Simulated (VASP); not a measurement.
# TiO (P6_3/mmc) in VASP: further runs

TiO is run at these levels: r2SCAN; tasks: single point.

All numbers are computed with VASP 6.6.1; they aren't measurements. Logs are shortened: lines on timing, memory, paths and dates and some standing lists are left out, and cuts for length are marked.

## (1) The cell of the first run

It takes space group P6_3/mmc (No. 194, hexagonal). Conventional cell: a = 2.855 Å, b = 2.855 Å, c = 5.593 Å, α = 90.00°, β = 90.00°, γ = 120.00°. Within 2.9 Å of Ti (site symmetry -6m2) lie 6 O at 2.16 Å and 6 Ti at 2.86 Å. O (site symmetry -3m) has 6 Ti at 2.16 Å and 8 O at 2.80 to 2.86 Å within 2.9 Å.

## (2) Single point, r2SCAN (9.87 Å³/atom)

Contents of POSCAR:

```
TiO
1.0
    2.8550774342      0.0000000000      0.0000000000
   -1.4275387171      2.4725695878      0.0000000000
    0.0000000000      0.0000000000      5.5930374761
Ti O
2 2
Direct
    0.3333333333      0.6666666667      0.2500000000
    0.6666666667      0.3333333333      0.7500000000
    0.0000000000      0.0000000000      0.0000000000
    0.0000000000      0.0000000000      0.5000000000
```

Contents of INCAR.step1:

```
ALGO = Normal
EDIFF = 1E-4
ENCUT = 520
GGA = PE
ISMEAR = 0
LASPH = True
LCHARG = False
LREAL = False
LWAVE = True
NBANDS = 26
NELM = 80
PREC = Accurate
SIGMA = 0.1
```

Contents of INCAR.step2:

```
ALGO = Normal
EDIFF = 1E-6
ENCUT = 520
ISIF = 2
ISMEAR = 0
ISTART = 1
LASPH = True
LCHARG = False
LMIXTAU = True
LREAL = False
LWAVE = False
METAGGA = R2SCAN
NBANDS = 26
NELM = 80
PREC = Accurate
SIGMA = 0.1
```

Contents of KPOINTS:

```
k-points
0
Gamma
  18 18 8
```

Potentials or basis: VASP PAW PBE potentials, release 64 (Ti_sv, O).

On the command line:

```bash
> cat potpaw_PBE.64/Ti_sv/POTCAR potpaw_PBE.64/O/POTCAR > POTCAR
> cp INCAR.step1 INCAR
> mpirun -np 1 vasp_std > vasp.out
> cp INCAR.step2 INCAR
> mpirun -np 1 vasp_std > vasp.out
```

OUTCAR:

```text
EDIFF = 1E-6
   ENCUT = 520
   ISIF = 2
   ISMEAR = 0
   ISTART = 1
   LASPH = True
   LREAL = False
   METAGGA = R2SCAN
   NELM = 80
   PREC = Accurate

 ion  position               nearest neighbor table
   1  0.333  0.667  0.250-   3 2.16   4 2.16   3 2.16   4 2.16   3 2.16   4 2.16
   2  0.667  0.333  0.750-   3 2.16   4 2.16   3 2.16   4 2.16   3 2.16   4 2.16
   3  0.000  0.000  0.000-   1 2.16   2 2.16   2 2.16   1 2.16   2 2.16   1 2.16
   4  0.000  0.000  0.500-   1 2.16   2 2.16   2 2.16   1 2.16   2 2.16   1 2.16

  LATTYP: Found a hexagonal cell.
 ALAT       =     2.8550774342
 C/A-ratio  =     1.9589792589

  Lattice vectors:

 A1 = (   2.8550774342,   0.0000000000,   0.0000000000)
 A2 = (  -1.4275387171,   2.4725695878,   0.0000000000)
 A3 = (   0.0000000000,   0.0000000000,   5.5930374761)

Analysis of symmetry for initial positions (statically):
=====================================================================
 Subroutine PRICEL returns:
 Original cell was already a primitive cell.

 Routine SETGRP: Setting up the symmetry group for a
 hexagonal supercell.

 Subroutine GETGRP returns: Found 24 space group operations
 (whereof 12 operations were pure point group operations)
 out of a pool of 24 trial point group operations.

The static configuration has the point symmetry D_3d.
 The point group associated with its full space group is D_6h.

Analysis of symmetry for dynamics (positions and initial velocities):
=====================================================================
 Subroutine PRICEL returns:
 Original cell was already a primitive cell.

 Routine SETGRP: Setting up the symmetry group for a
 hexagonal supercell.

 Subroutine GETGRP returns: Found 24 space group operations
 (whereof 12 operations were pure point group operations)
 out of a pool of 24 trial point group operations.

The dynamic configuration has the point symmetry D_3d.
 The point group associated with its full space group is D_6h.

 Subroutine INISYM returns: Found 24 space group operations
 (whereof 12 operations are pure point group operations),
 and found     1 'primitive' translations

----------------------------------------------------------------------------------------

                                     Primitive cell

  volume of cell :      39.4834

  direct lattice vectors                    reciprocal lattice vectors
     2.855077434  0.000000000  0.000000000     0.350253197  0.202218778  0.000000000
    -1.427538717  2.472569588  0.000000000     0.000000000  0.404437556  0.000000000
     0.000000000  0.000000000  5.593037476     0.000000000  0.000000000  0.178793724

  length of vectors
     2.855077434  2.855077434  5.593037476     0.404437556  0.404437556  0.178793724

  position of ions in fractional coordinates (direct lattice)
     0.333333333  0.666666667  0.250000000
     0.666666667  0.333333333  0.750000000
     0.000000000  0.000000000  0.000000000
     0.000000000  0.000000000  0.500000000

  ion indices of the primitive-cell ions
   primitive index   ion index
                 1           1
                 2           2
                 3           3
                 4           4

----------------------------------------------------------------------------------------

 KPOINTS: k-points

Automatic generation of k-mesh.
 Grid dimensions read from file:
 generate k-points for:   18   18    8

 Generating k-lattice:

  Cartesian coordinates                     Fractional coordinates (reciprocal lattice)
     0.019458511  0.011234377  0.000000000     0.055555556  0.000000000  0.000000000
     0.000000000  0.022468753  0.000000000     0.000000000  0.055555556  0.000000000
     0.000000000  0.000000000  0.022349216     0.000000000  0.000000000  0.125000000

  Length of vectors
     0.022468753  0.022468753  0.022349216

  Shift w.r.t. Gamma in fractional coordinates (k-lattice)
     0.000000000  0.000000000  0.000000000

 Subroutine IBZKPT returns following result:
 ===========================================

 Found    185 irreducible k-points:

 Following reciprocal coordinates:
            Coordinates               Weight
  0.000000  0.000000  0.000000      1.000000
  0.055556 -0.000000  0.000000      6.000000
  0.111111 -0.000000  0.000000      6.000000
  0.166667  0.000000  0.000000      6.000000
  0.222222 -0.000000  0.000000      6.000000
  0.277778 -0.000000  0.000000      6.000000
[... 16 lines left out ...]
  0.333333  0.111111  0.000000     12.000000
  0.388889  0.111111  0.000000     12.000000
 [... further k-points ...]
   k-points           NKPTS =    185   k-points in BZ     NKDIM =    185   number of bands    NBANDS=     26
   number of dos      NEDOS =    301   number of ions     NIONS =      4
   total plane-waves  NPLWV =  24192
   dimension x,y,z NGX =    24 NGY =   24 NGZ =   42
   dimension x,y,z NGXF=    48 NGYF=   48 NGZF=   84
   ions per type =               2   2
   NGX,Y,Z   is equivalent  to a cutoff of  13.97, 13.97, 12.48 a.u.
   NGXF,Y,Z  is equivalent  to a cutoff of  27.95, 27.95, 24.97 a.u.
 SYSTEM =  unknown system
   PREC   = accura    normal or accurate (medium, high low for compatibility)
   ISTART =      1    job   : 0-new  1-cont  2-samecut
   ICHARG =      0    charge: 1-file 2-atom 10-const
   ISPIN  =      1    spin polarized calculation?
   LNONCOLLINEAR =      F non collinear calculations
   LSORBIT =      F    spin-orbit coupling
   LASPH  =      T    aspherical Exc in radial PAW
   ENCUT  =  520.0 eV  38.22 Ry    6.18 a.u.   5.31  5.31 10.40*2*pi/ulx,y,z
   NELM   =     80;   NELMIN=  2; NELMDL=  0     # of ELM steps
   EDIFF  = 0.1E-05   stopping-criterion for ELM
   LREAL  =      F    real-space projection
   EDIFFG = 0.1E-04   stopping-criterion for IOM
   NSW    =      0    number of steps for IOM
   IBRION =     -1    ionic relax: 0-MD 1-quasi-New 2-CG
   NFREE  =      0    steps in history (QN), initial steepest desc. (CG)
   ISIF   =      2    stress and relaxation
   ISYM   =      2    0-nonsym 1-usesym 2-fastsym
   POTIM  = 0.5000    time-step for ionic-motion
   TEBEG  =    0.0;   TEEND  =   0.0 temperature during run
   PSTRESS=    0.0 pullay stress
   NELECT =      36.0000    total number of electrons
   NUPDOWN=      -1.0000    fix difference up-down
   EMIN   =  10.00;   EMAX   =-10.00  energy-range for DOS
   EFERMI =   0.00;   METHOD = LEGACY
   ISMEAR =     0;   SIGMA  =   0.10  broadening in eV -4-tet -1-fermi 0-gaus
   EFERMI_NEDOS =   21; number of points for ismear=-14 and -15
   IALGO  =     38    algorithm
   IMIX   =      4    mixing-type and parameters
     AMIX     =   0.40;   BMIX     =  1.00
     AMIX_MAG =   1.60;   BMIX_MAG =  1.00
  volume/ion in A,a.u.               =       9.87        66.61
  Fermi-wavevector in a.u.,A,eV,Ry     =   1.587465  2.999875 34.287315  2.520047
  Thomas-Fermi vector in A             =   2.686619
   LORBIT       =      0    0 simple, 1 ext, 2 COOP (PROOUT), +10 PAW based schemes
   METAGGA = R2SCAN    functional components
   LHFCALC =     F    Hartree Fock is set to
   AEXX    =    0.0000 exact exchange contribution
   IVDW    =     0    specifies the selected vdW correction
   LEPSILON=     F    determine dielectric tensor
   LRPA    =     F    only Hartree local field effects (RPA)
 non-spin polarized calculation
 Gauss-broadening in eV      SIGMA  =   0.10
  energy-cutoff  :      520.00
  volume of cell :       39.48
 maximum number of plane-waves:      1077
 NGX is ok and might be reduce to    24

 number of electron      35.9999992 magnetization

 Free energy of the ion-electron system (eV)
  ---------------------------------------------------
  ext. energy  EPLUGINS =         0.00000000
  ---------------------------------------------------
  free energy    TOTEN  =       -48.63581731 eV

  energy without entropy =      -48.63431976  energy(sigma->0) =      -48.63506853

 E-fermi :  11.2237     XC(G=0): -13.5479

 val. band max:       11.2187434362   @ k =   0.0556  -0.0000   0.0000
 cond. band min:      11.2813820614   @ k =   0.0556  -0.0000   0.1250
 fundamental gap:      0.0626386252
 Fermi energy:        11.2237323587

 k-point     1 :       0.0000    0.0000    0.0000
  band No.  band energies     occupation
      1     -48.9577      2.00000
      2     -48.9172      2.00000
      3     -24.6237      2.00000
      4     -24.1629      2.00000
      5     -23.7970      2.00000
      6     -23.7970      2.00000
[... 18 lines left out ...]
     25      13.1189      0.00000
     26      14.4465      0.00000

 k-point     2 :       0.0556   -0.0000    0.0000
  band No.  band energies     occupation
      1     -48.9540      2.00000
      2     -48.9142      2.00000
      3     -24.6145      2.00000
      4     -24.1612      2.00000
      5     -23.8200      2.00000
      6     -23.8073      2.00000
[... 18 lines left out ...]
     25      13.1369      0.00000
     26      14.3110      0.00000

 k-point     3 :       0.1111   -0.0000    0.0000
  band No.  band energies     occupation
      1     -48.9436      2.00000
      2     -48.9055      2.00000
      3     -24.5876      2.00000
      4     -24.1566      2.00000
      5     -23.8887      2.00000
      6     -23.8686      2.00000
[... 18 lines left out ...]
     25      13.5802      0.00000
     26      13.9919      0.00000

 k-point     4 :       0.1667    0.0000    0.0000
  band No.  band energies     occupation
      1     -48.9275      2.00000
      2     -48.8922      2.00000
      3     -24.5456      2.00000
      4     -24.1501      2.00000
      5     -23.9952      2.00000
      6     -23.9587      2.00000
[... 18 lines left out ...]
     25      13.6266      0.00000
     26      14.3052      0.00000

 k-point     5 :       0.2222   -0.0000    0.0000
  band No.  band energies     occupation
      1     -48.9076      2.00000
      2     -48.8759      2.00000
      3     -24.4924      2.00000
      4     -24.1434      2.00000
      5     -24.1242      2.00000
      6     -24.0672      2.00000
[... 18 lines left out ...]
     25      13.5415      0.00000
     26      14.5770      0.00000

 k-point     6 :       0.2778   -0.0000    0.0000
  band No.  band energies     occupation
      1     -48.8860      2.00000
      2     -48.8587      2.00000
      3     -24.4329      2.00000
      4     -24.2588      2.00000
      5     -24.1810      2.00000
      6     -24.1387      2.00000
[... 427 lines left out ...]
 k-point    21 :       0.2222    0.1111    0.0000
  band No.  band energies     occupation
      1     -48.8794      2.00000
      2     -48.8535      2.00000
      3     -24.4147      2.00000
      4     -24.2686      2.00000
      5     -24.1988      2.00000
      6     -24.1372      2.00000
[... 18 lines left out ...]
     25      13.9871      0.00000
     26      14.5347      0.00000

 k-point    22 :       0.2778    0.1111    0.0000
  band No.  band energies     occupation
      1     -48.8598      2.00000
      2     -48.8387      2.00000
      3     -24.3774      2.00000
      4     -24.3574      2.00000
      5     -24.2869      2.00000
      6     -24.1372      2.00000
[... 18 lines left out ...]
     25      14.3533      0.00000
     26      14.6617      0.00000

 k-point    23 :       0.3333    0.1111    0.0000
  band No.  band energies     occupation
      1     -48.8434      2.00000
      2     -48.8271      2.00000
      3     -24.4648      2.00000
      4     -24.3580      2.00000
      5     -24.3051      2.00000
      6     -24.1426      2.00000
[... 18 lines left out ...]
     25      14.6419      0.00000
     26      14.8149      0.00000

 k-point    24 :       0.3889    0.1111    0.0000
  band No.  band energies     occupation
      1     -48.8322      2.00000
      2     -48.8200      2.00000
      3     -24.5212      2.00000
      4     -24.4042      2.00000
      5     -24.2646      2.00000
      6     -24.1523      2.00000
[... 18 lines left out ...]
     25      14.7941      0.00000
     26      14.9686      0.00000

 [... further k-points ...]

------------------------ aborting loop because EDIFF is reached ----------------------------------------

  FORCE on cell =-STRESS in cart. coord.  units (eV):
  Direction    XX          YY          ZZ          XY          YZ          ZX
  --------------------------------------------------------------------------------------
  -------------------------------------------------------------------------------------
  Total       -1.3323297     -1.3323297     -1.2352273      0.0000000      0.0000000      0.0000000
  in kB      -54.0639953    -54.0639953    -50.1237225      0.0000000      0.0000000      0.0000000
  external PRESSURE =     -52.7505711 kB  Pullay stress =       0.0000000 kB

 VOLUME and BASIS-vectors are now :
 -----------------------------------------------------------------------------
  energy-cutoff  :      520.00
  volume of cell :       39.48
      direct lattice vectors                 reciprocal lattice vectors
     2.855077434  0.000000000  0.000000000     0.350253197  0.202218778  0.000000000
    -1.427538717  2.472569588  0.000000000     0.000000000  0.404437556  0.000000000
     0.000000000  0.000000000  5.593037476     0.000000000  0.000000000  0.178793724

 POSITION                                       TOTAL-FORCE (eV/Angst)
 -----------------------------------------------------------------------------------
     -0.00000      1.64838      1.39826        -0.000000      0.000000      0.000000
      1.42754      0.82419      4.19478         0.000000     -0.000000      0.000000
      0.00000      0.00000      0.00000        -0.000000      0.000000      0.000000
      0.00000      0.00000      2.79652        -0.000000      0.000000      0.000000
 -----------------------------------------------------------------------------------
    total drift:                                0.000000     -0.000000      0.000000

  FREE ENERGIE OF THE ION-ELECTRON SYSTEM (eV)
  ---------------------------------------------------
  free  energy   TOTEN  =       -48.6358173087 eV

  energy  without entropy=      -48.6343197562  energy(sigma->0) =      -48.63506853
```

It took 37 min on 1 thread of Intel Xeon 8259CL, shared host; peak memory 0.26 GiB.

Results:

```
Free energy            : -48.6358 eV
Pressure               : -5.3 GPa
Band gap on the k mesh : zero (bands 18 and 19 overlap by 0.02 eV)
```

Caveat: the cell stands under tension; the PAW data sets were made with another functional, which shifts forces and pressure a little; semilocal functionals often make such compounds metallic where correlation or magnetic order opens a gap, which also shifts bond lengths.

(Part 1 of 2 ends here.)

The gap in the log of VASP goes by the Fermi energy; the results here count the filled bands.